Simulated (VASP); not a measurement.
Wanted: the native input for a VASP 6.6.1 run.

```yaml
Task: relaxation of cell and atoms
Functional: PBE
Potentials_or_basis: VASP PAW PBE potentials, release 64 (Li_sv, Si, N)
Cutoff: 600 eV
k_mesh: 10 × 10 × 10
Occupations: gaussian, width 0.1 eV
Spin: no spin polarisation
Dipole_correction: no
Further_INCAR_settings: ALGO = Normal; EDIFF = 1e-06; IBRION = 2; EDIFFG = -0.01; NSW = 100; ISIF = 3
```

The structure of Li3SiN2 lies in POSCAR:

```
Li3SiN2
1.0
    4.2422531865      0.0000000000      0.0000000000
    0.0000000000      4.2422531865      0.0000000000
    0.0000000000      0.0000000000      3.5549586123
Li Si N
3 1 2
Direct
    0.5000000000      0.5000000000      0.5000000000
    0.0000000000      0.5000000000      0.5000000000
    0.5000000000      0.0000000000      0.5000000000
    0.0000000000      0.0000000000      0.0000000000
    0.0000000000      0.0000000000      0.5000000000
    0.5000000000      0.5000000000      0.0000000000
```

The cell was generated, and may not be a known phase.

The input as run:

INCAR

```
SYSTEM = Li3SiN2
ALGO = Normal
EDIFF = 1E-6
EDIFFG = -0.01
ENCUT = 600
GGA = PE
IBRION = 2
ISIF = 3
ISMEAR = 0
LASPH = .True.
LCHARG = .False.
LREAL = .False.
LWAVE = .False.
NELM = 60
NSW = 100
PREC = Accurate
SIGMA = 0.1
```

KPOINTS

```
k-points
0
Gamma
  10 10 10
  0 0 0
```

Potentials or basis: VASP PAW PBE potentials, release 64 (Li_sv, Si, N).

Command:

```console
$ cat potpaw_PBE.64/Li_sv/POTCAR potpaw_PBE.64/Si/POTCAR potpaw_PBE.64/N/POTCAR > POTCAR
$ mpirun -np 1 vasp_std > vasp.out
```

It gave:

The relaxed volume is 10.64 Å³/atom and the relaxed cell is a = 4.239 Å, b = 4.239 Å, c = 3.553 Å, α = 90.00°, β = 90.00°, γ = 90.00°. The space group after relaxing (to 0.1 Å) is P4/mmm (No. 123). The energy gained by relaxing is 0.0 meV/atom and the ionic steps are 2. The pressure after relaxing is -0.1 GPa and the band gap on the k mesh is zero (an odd number of electrons rules out a gap without spin polarisation).

Caveat: the cutoff is under 1.25 times the usual one of these potentials, so pressure, stress and relaxed cells hold a basis-set (Pulay) error; an odd number of electrons without spin polarisation forces a metal; a magnetic or distorted state may lie lower.

It took 62 s on 1 thread of Intel(R) Xeon(R) Platinum 8559C (Emerald Rapids), with other jobs on the host, peak memory 0.27 GiB.
